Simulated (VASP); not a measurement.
# AlP in VASP: further runs

The runs below take AlP through single point, with PBE+D3(BJ).

Program: VASP 6.6.1. These are calculated values, not measurements. Logs are shortened: lines on timing, memory, paths and dates and some standing lists are left out, and cuts for length are marked.

## Step 1: The cell of the first run

The cell holds a slab with vacuum, 4 atoms: a = 3.926 Å, b = 3.926 Å, c = 17.518 Å, α = 90.00°, β = 90.00°, γ = 120.00°.

## Step 2: Single point, PBE+D3(BJ) (layers slid over each other)

The input, INCAR:

```
SYSTEM = AlP
ALGO = Normal ; DIPOL = 0.5 0.5 0.374
EDIFF = 1E-6 ; ENCUT = 400
GGA = PE ; GGA_COMPAT = .False.
IDIPOL = 3 ; ISIF = 2
ISMEAR = 0 ; IVDW = 12
LASPH = .True. ; LCHARG = .False.
LDIPOL = .True. ; LREAL = .False.
LWAVE = .False. ; NBANDS = 16
NELM = 120 ; NELMDL = -8
PREC = Accurate ; SIGMA = 0.05
```

The input, KPOINTS:

```
k-points
0
Gamma
  9 9 1
  0 0 0
```

The input, POSCAR:

```
AlP
1.0
    3.9263056458      0.0000000000      0.0000000000
   -1.9631528229      3.4002804323      0.0000000000
    0.0000000000      0.0000000000     17.5175017991
Al P
2 2
Direct
    0.3333333333      0.6666666667      0.2573854966
    0.5000000000      1.3333333333      0.4919366870
    0.6666666667      0.3333333333      0.2568859448
    0.1666666667      1.6666666667      0.4914371352
```

Potentials or basis: VASP PAW PBE potentials, release 64 (Al, P).

The run is started by

```bash
$ cat potpaw_PBE.64/Al/POTCAR potpaw_PBE.64/P/POTCAR > POTCAR
$ mpirun -np 1 vasp_std > vasp.out
```

OUTCAR:

```text
SYSTEM = AlP
   EDIFF = 1E-6
   ENCUT = 400
   GGA = PE
   ISIF = 2
   ISMEAR = 0
   IVDW = 12
   LASPH = .True.
   LREAL = .False.
   NELM = 120
   NELMDL = -8
   PREC = Accurate
 IVDW          = 12

 ion  position               nearest neighbor table
   1  0.333  0.667  0.257-   3 2.27   3 2.27   3 2.27
   2  0.500  0.333  0.492-   4 2.27   4 2.27   4 2.27
   3  0.667  0.333  0.257-   1 2.27   1 2.27   1 2.27
   4  0.167  0.667  0.491-   2 2.27   2 2.27   2 2.27

  LATTYP: Found a hexagonal cell.
 ALAT       =     3.9263056458
 C/A-ratio  =     4.4615736469

  Lattice vectors:

 A1 = (   3.9263056458,   0.0000000000,   0.0000000000)
 A2 = (  -1.9631528229,   3.4002804323,   0.0000000000)
 A3 = (   0.0000000000,   0.0000000000,  17.5175017991)

Analysis of symmetry for initial positions (statically):
=====================================================================
 Subroutine PRICEL returns:
 Original cell was already a primitive cell.

 Routine SETGRP: Setting up the symmetry group for a
 hexagonal supercell.

 Subroutine GETGRP returns: Found  1 space group operations
 (whereof  1 operations were pure point group operations)
 out of a pool of 24 trial point group operations.

The static configuration has the point symmetry C_1 .

Analysis of symmetry for dynamics (positions and initial velocities):
=====================================================================
 Subroutine PRICEL returns:
 Original cell was already a primitive cell.

 Routine SETGRP: Setting up the symmetry group for a
 hexagonal supercell.

 Subroutine GETGRP returns: Found  1 space group operations
 (whereof  1 operations were pure point group operations)
 out of a pool of 24 trial point group operations.

The dynamic configuration has the point symmetry C_1 .

 Subroutine INISYM returns: Found  1 space group operations
 (whereof  1 operations are pure point group operations),
 and found     1 'primitive' translations

----------------------------------------------------------------------------------------

                                     Primitive cell

  volume of cell :     233.8681

  direct lattice vectors                    reciprocal lattice vectors
     3.926305646  0.000000000  0.000000000     0.254692347  0.147046695  0.000000000
    -1.963152823  3.400280432  0.000000000     0.000000000  0.294093390  0.000000000
     0.000000000  0.000000000 17.517501799     0.000000000  0.000000000  0.057085766
[... 96 lines left out ...]
   POTIM  = 0.5000    time-step for ionic-motion
   TEBEG  =    0.0;   TEEND  =   0.0 temperature during run
   PSTRESS=    0.0 pullay stress
   NELECT =      16.0000    total number of electrons
   NUPDOWN=      -1.0000    fix difference up-down
   EMIN   =  10.00;   EMAX   =-10.00  energy-range for DOS
   EFERMI =   0.00;   METHOD = LEGACY
   ISMEAR =     0;   SIGMA  =   0.05  broadening in eV -4-tet -1-fermi 0-gaus
   EFERMI_NEDOS =   21; number of points for ismear=-14 and -15
   IALGO  =     38    algorithm
   IMIX   =      4    mixing-type and parameters
     AMIX     =   0.40;   BMIX     =  1.00
     AMIX_MAG =   1.60;   BMIX_MAG =  1.00
  volume/ion in A,a.u.               =      58.47       394.55
  Fermi-wavevector in a.u.,A,eV,Ry     =   0.669563  1.265290  6.099682  0.448314
  Thomas-Fermi vector in A             =   1.744815
   LORBIT       =      0    0 simple, 1 ext, 2 COOP (PROOUT), +10 PAW based schemes
   GGA     = PE    functional components
   LHFCALC =     F    Hartree Fock is set to
   AEXX    =    0.0000 exact exchange contribution
   IVDW    =    12    specifies the selected vdW correction
   LEPSILON=     F    determine dielectric tensor
   LRPA    =     F    only Hartree local field effects (RPA)
 non-spin polarized calculation
 Gauss-broadening in eV      SIGMA  =   0.05
  energy-cutoff  :      400.00
  volume of cell :      233.87
 maximum number of plane-waves:      4281
 NGX is ok and might be reduce to    28
   NGX = 13   NGY = 13   NGZ = 57

 number of electron      15.9999999 magnetization

 dipolmoment           0.000000      0.000000     -0.003726 electrons x Angstroem

 Free energy of the ion-electron system (eV)
  ---------------------------------------------------
  ext. energy  EPLUGINS =         0.00000000
  ---------------------------------------------------
  free energy    TOTEN  =       -18.71731438 eV

  energy without entropy =      -18.71731438  energy(sigma->0) =      -18.71731438

 E-fermi :  -1.5136     XC(G=0):  -4.1878

 val. band max:       -1.7763039568   @ k =  -0.3333  -0.4444   0.0000
 cond. band min:       0.2904709466   @ k =   0.4444   0.4444   0.0000
 fundamental gap:      2.0667749034
 Fermi energy:        -1.5136205963

 k-point     1 :       0.0000    0.0000    0.0000
  band No.  band energies     occupation
      1     -12.5499      2.00000
      2     -12.4175      2.00000
      3      -4.2990      2.00000
      4      -3.2608      2.00000
      5      -2.8347      2.00000
      6      -2.8231      2.00000
[... 433 lines left out ...]
      3      -6.7160      2.00000
      4      -6.6479      2.00000
      5      -4.1918      2.00000
      6      -4.1130      2.00000
[... 8 lines left out ...]
     15       4.7561      0.00000
     16       5.3540      0.00000

 [... further k-points ...]

------------------------ aborting loop because EDIFF is reached ----------------------------------------

 vacuum level on the upper side and lower side of the slab       (xc-potential included)        -0.151        -0.094

 Edisp (eV)   -0.67323

 E8    (eV) :    -0.2858

  FORCE on cell =-STRESS in cart. coord.  units (eV):
  Direction    XX          YY          ZZ          XY          YZ          ZX
  --------------------------------------------------------------------------------------
  -------------------------------------------------------------------------------------
  Total      -0.04968    -0.01654    -0.81269     0.13520     0.04205     0.26526
  in kB      -0.34034    -0.11330    -5.56757     0.92620     0.28807     1.81723
  external pressure =       -2.01 kB  Pullay stress =        0.00 kB

 VOLUME and BASIS-vectors are now :
 -----------------------------------------------------------------------------
  energy-cutoff  :      400.00
  volume of cell :      233.87
      direct lattice vectors                 reciprocal lattice vectors
     3.926305646  0.000000000  0.000000000     0.254692347  0.147046695  0.000000000
    -1.963152823  3.400280432  0.000000000     0.000000000  0.294093390  0.000000000
     0.000000000  0.000000000 17.517501799     0.000000000  0.000000000  0.057085766

 POSITION                                       TOTAL-FORCE (eV/Angst)
 -----------------------------------------------------------------------------------
     -0.00000      2.26685      4.50875        -0.008315      0.009348      0.161771
      1.30877      1.13343      8.61750         0.007959     -0.009324     -0.162028
      1.96315      1.13343      4.50000        -0.056287     -0.019524      0.031023
     -0.65438      2.26685      8.60875         0.056642      0.019499     -0.030766
 -----------------------------------------------------------------------------------
    total drift:                               -0.000071     -0.000140     -0.000177

  FREE ENERGIE OF THE ION-ELECTRON SYSTEM (eV)
  ---------------------------------------------------
  free  energy   TOTEN  =       -19.3905412012 eV

  energy  without entropy=      -19.3905412012  energy(sigma->0) =      -19.39054120

 vacuum level on the upper side and lower side of the slab         3.362         3.428
```

stdout:

```text
POSCAR found type information on POSCAR AlP
 POSCAR found :  2 types and       4 ions
 scaLAPACK will be used
 LDA part: xc-table for (Slater+PW92), standard interpolation
 POSCAR, INCAR and KPOINTS ok, starting setup
 FFT: planning ... GRIDC
 FFT: planning ... GRID_SOFT
 FFT: planning ... GRID
 WAVECAR not read
 entering main loop
```

Run time: 3 min. Hardware: 1 thread of Intel Xeon 8481C, shared host; peak memory 0.33 GiB.

Results:

| Property | Result |
| --- | --- |
| Free energy | -19.3905 eV |
| Largest force | 0.162 eV/Å |
| Band gap on the k mesh | 2.07 eV (least direct gap 2.09 eV) |
| Dispersion energy per atom | -0.168 eV |

Forces in eV/Å, atoms in the order of the input:
```
Al  -0.008  0.009  0.162
Al   0.008 -0.009 -0.162
P   -0.056 -0.020  0.031
P    0.057  0.019 -0.031
```

Levels at points of the mesh, in eV from the valence-band top:
| k point | band 5 | band 6 | band 7 | band 8 | band 9 | band 10 | band 11 | band 12 |
| --- | --- | --- | --- | --- | --- | --- | --- | --- |
| (0.00, 0.00, 0.00) | -1.06 | -1.05 | -1.01 | -0.99 | 2.20 | 2.53 | 4.39 | 4.41 |

Caveat: the cell differs from its parent crystal (layers slid over each other).

## Step 3: Single point, PBE+D3(BJ) (layers slid over each other)

The input, INCAR:

```
SYSTEM = AlP
PREC = Accurate
ENCUT = 400
EDIFF = 1E-6
ISMEAR = 0
SIGMA = 0.05
LREAL = .False.
LASPH = .True.
NELM = 120
ALGO = Normal
ISIF = 2
LWAVE = .False.
LCHARG = .False.
LDIPOL = .True.
IDIPOL = 3
DIPOL = 0.5 0.5 0.374
GGA = PE
IVDW = 12
NBANDS = 16
GGA_COMPAT = .False.
NELMDL = -8
```

The input, KPOINTS:

```
regular mesh
0
Gamma
  9 9 1
  0 0 0
```

The input, POSCAR:

```
AlP
1.0
    3.9263056458      0.0000000000      0.0000000000
   -1.9631528229      3.4002804323      0.0000000000
    0.0000000000      0.0000000000     17.5175017991
Al P
2 2
Direct
    0.3333333333      0.6666666667      0.2573854966
    0.3333333333      0.8333333333      0.4919366870
    0.6666666667      0.3333333333      0.2568859448
    0.0000000000      1.1666666667      0.4914371352
```

Potentials or basis: VASP PAW PBE potentials, release 64 (Al, P).

The run is started by

```bash
$ cat potpaw_PBE.64/Al/POTCAR potpaw_PBE.64/P/POTCAR > POTCAR
$ mpirun -np 1 vasp_std > vasp.out
```

OUTCAR:

```text
SYSTEM = AlP
   PREC = Accurate
   ENCUT = 400
   EDIFF = 1E-6
   ISMEAR = 0
   LREAL = .False.
   LASPH = .True.
   NELM = 120
   ISIF = 2
   GGA = PE
   IVDW = 12
   NELMDL = -8
 IVDW          = 12

 ion  position               nearest neighbor table
   1  0.333  0.667  0.257-   3 2.27   3 2.27   3 2.27
   2  0.333  0.833  0.492-   4 2.27   4 2.27   4 2.27
   3  0.667  0.333  0.257-   1 2.27   1 2.27   1 2.27
   4  0.000  0.167  0.491-   2 2.27   2 2.27   2 2.27

  LATTYP: Found a hexagonal cell.
 ALAT       =     3.9263056458
 C/A-ratio  =     4.4615736469

  Lattice vectors:

 A1 = (   3.9263056458,   0.0000000000,   0.0000000000)
 A2 = (  -1.9631528229,   3.4002804323,   0.0000000000)
 A3 = (   0.0000000000,   0.0000000000,  17.5175017991)

Analysis of symmetry for initial positions (statically):
=====================================================================
 Subroutine PRICEL returns:
 Original cell was already a primitive cell.

 Routine SETGRP: Setting up the symmetry group for a
 hexagonal supercell.

 Subroutine GETGRP returns: Found  1 space group operations
[... 181 lines left out ...]
      1     -12.5538      2.00000
      2     -12.4274      2.00000
      3      -4.2930      2.00000
      4      -3.2815      2.00000
      5      -2.8354      2.00000
      6      -2.8279      2.00000
[... 433 lines left out ...]
      3      -6.7746      2.00000
      4      -6.6178      2.00000
      5      -4.1935      2.00000
      6      -4.1214      2.00000
[... 8 lines left out ...]
     15       5.0360      0.00000
     16       5.2832      0.00000

 [... further k-points ...]

------------------------ aborting loop because EDIFF is reached ----------------------------------------

 vacuum level on the upper side and lower side of the slab       (xc-potential included)        -0.165        -0.116

 Edisp (eV)   -0.67345

 E8    (eV) :    -0.2859

  FORCE on cell =-STRESS in cart. coord.  units (eV):
  Direction    XX          YY          ZZ          XY          YZ          ZX
  --------------------------------------------------------------------------------------
  -------------------------------------------------------------------------------------
  Total      -0.07045    -0.27693    -0.42480    -0.02073     0.05819     0.08031
  in kB      -0.48267    -1.89719    -2.91019    -0.14204     0.39864     0.55019
  external pressure =       -1.76 kB  Pullay stress =        0.00 kB

 VOLUME and BASIS-vectors are now :
 -----------------------------------------------------------------------------
  energy-cutoff  :      400.00
  volume of cell :      233.87
      direct lattice vectors                 reciprocal lattice vectors
     3.926305646  0.000000000  0.000000000     0.254692347  0.147046695  0.000000000
    -1.963152823  3.400280432  0.000000000     0.000000000  0.294093390  0.000000000
     0.000000000  0.000000000 17.517501799     0.000000000  0.000000000  0.057085766

 POSITION                                       TOTAL-FORCE (eV/Angst)
 -----------------------------------------------------------------------------------
     -0.00000      2.26685      4.50875         0.017232     -0.026026      0.071186
     -0.32719      2.83357      8.61750        -0.017354      0.025906     -0.071273
      1.96315      1.13343      4.50000        -0.036855      0.011970      0.027229
     -0.32719      0.56671      8.60875         0.036977     -0.011850     -0.027142
 -----------------------------------------------------------------------------------
    total drift:                                0.000073     -0.000143     -0.000173

  FREE ENERGIE OF THE ION-ELECTRON SYSTEM (eV)
  ---------------------------------------------------
  free  energy   TOTEN  =       -19.3412326450 eV

  energy  without entropy=      -19.3412326449  energy(sigma->0) =      -19.34123264

 vacuum level on the upper side and lower side of the slab         3.338         3.390
```

OSZICAR:

```text
N       E                     dE             d eps       ncg     rms          rms(c)
DAV:   1     0.584601567888E+02    0.58460E+02   -0.42477E+03  1312   0.577E+02
DAV:   2    -0.127136645833E+02   -0.71174E+02   -0.64406E+02  1920   0.114E+02
DAV:   3    -0.197166255870E+02   -0.70030E+01   -0.69247E+01  1864   0.379E+01
[... 15 lines left out ...]
DAV:  19    -0.186676970444E+02   -0.10867E-03   -0.29048E-06  1816   0.676E-03    0.644E-03
DAV:  20    -0.186677739090E+02   -0.76865E-04   -0.46677E-06  1680   0.664E-03    0.280E-03
DAV:  21    -0.186677840022E+02   -0.10093E-04   -0.41058E-07  1496   0.236E-03    0.150E-03
DAV:  22    -0.186677861138E+02   -0.21117E-05   -0.11225E-07  1416   0.132E-03    0.183E-04
DAV:  23    -0.186677863817E+02   -0.26784E-06   -0.16002E-08  1560   0.597E-04
   1 F= -.19341233E+02 E0= -.19341233E+02  d E =-.226977E-12
```

stdout:

```text
POSCAR found type information on POSCAR AlP
 POSCAR found :  2 types and       4 ions
 scaLAPACK will be used
 LDA part: xc-table for (Slater+PW92), standard interpolation
 POSCAR, INCAR and KPOINTS ok, starting setup
 FFT: planning ... GRIDC
 FFT: planning ... GRID_SOFT
 FFT: planning ... GRID
 WAVECAR not read
 entering main loop
```

Wall time 3 min (1 thread of Intel Xeon 8481C, shared host); peak memory 0.33 GiB.

What came out:

| Property | Result |
| --- | --- |
| Free energy | -19.3412 eV |
| Largest force | 0.078 eV/Å |
| Band gap on the k mesh | 1.92 eV (least direct gap 1.96 eV) |
| Dispersion energy per atom | -0.168 eV |

Forces in eV/Å, atoms in the order of the input:
```
Al   0.017 -0.026  0.071
Al  -0.017  0.026 -0.071
P   -0.037  0.012  0.027
P    0.037 -0.012 -0.027
```

Levels at points of the mesh, in eV from the valence-band top:
| k point | band 6 | band 7 | band 8 | band 9 | band 10 | band 11 |
| --- | --- | --- | --- | --- | --- | --- |
| (0.00, 0.00, 0.00) | -1.04 | -1.01 | -1.00 | 2.08 | 2.62 | 4.39 |

Caveat: the cell differs from its parent crystal (layers slid over each other).

## Step 4: Single point, PBE+D3(BJ) (layers slid over each other)

The input, INCAR:

```
PREC = Accurate
ENCUT = 400
EDIFF = 1E-6
ISMEAR = 0
SIGMA = 0.05
LREAL = F
LASPH = T
NELM = 120
ALGO = Normal
ISIF = 2
LWAVE = F
LCHARG = F
LDIPOL = T
IDIPOL = 3
DIPOL = 0.5 0.5 0.374
GGA = PE
IVDW = 12
NBANDS = 16
GGA_COMPAT = F
NELMDL = -8
```

The input, KPOINTS:

```
Automatic mesh
0
Gamma
  9 9 1
```

The input, POSCAR:

```
AlP
1.0
    3.9263056458      0.0000000000      0.0000000000
   -1.9631528229      3.4002804323      0.0000000000
    0.0000000000      0.0000000000     17.5175017991
Al P
2 2
Direct
    0.3333333333      0.6666666667      0.2573854966
    0.8333333333      1.0000000000      0.4919366870
    0.6666666667      0.3333333333      0.2568859448
    0.5000000000      1.3333333333      0.4914371352
```

The run is started by

```bash
$ cat potpaw_PBE.64/Al/POTCAR potpaw_PBE.64/P/POTCAR > POTCAR
$ mpirun -np 1 vasp_std > vasp.out
```

Run time: 2.8 min. Hardware: 1 thread of Intel Xeon 8481C, shared host; peak memory 0.33 GiB.

Results (log left out):

| Item | Value |
| --- | --- |
| Free energy | -19.2972 eV |
| Largest force | 0.095 eV/Å |
| Band gap on the k mesh | 1.76 eV (least direct gap 1.95 eV) |
| Dispersion energy per atom | -0.169 eV |

Forces in eV/Å, atoms in the order of the input:
```
Al  -0.022 -0.009  0.026
Al   0.022  0.009 -0.026
P    0.089 -0.005 -0.032
P   -0.089  0.005  0.033
```

Levels at points of the mesh, in eV from the valence-band top:
| k point | band 4 | band 5 | band 6 | band 7 | band 8 | band 9 | band 10 | band 11 | band 12 | band 13 |
| --- | --- | --- | --- | --- | --- | --- | --- | --- | --- | --- |
| (0.00, 0.00, 0.00) | -1.70 | -1.29 | -1.27 | -1.24 | -1.23 | 1.86 | 2.39 | 4.16 | 4.19 | 4.21 |

Caveat: the cell differs from its parent crystal (layers slid over each other).

## Step 5: Summary

```csv
cell,gap on the mesh (eV),largest force (eV/Å)
"as given, atomic positions A",2.07,0.16
"as given, atomic positions B",1.92,0.08
"as given, atomic positions C",1.76,0.09
```

Alike in all rows: task single point; level PBE+D3(BJ); potentials or basis VASP PAW PBE potentials, release 64 (Al, P); no spin polarisation; k mesh 9 × 9 × 1; cutoff (eV) 400; smearing gaussian 0.05 eV.

Total energies depend on the potentials used, so only differences within one code and one set of settings carry meaning.
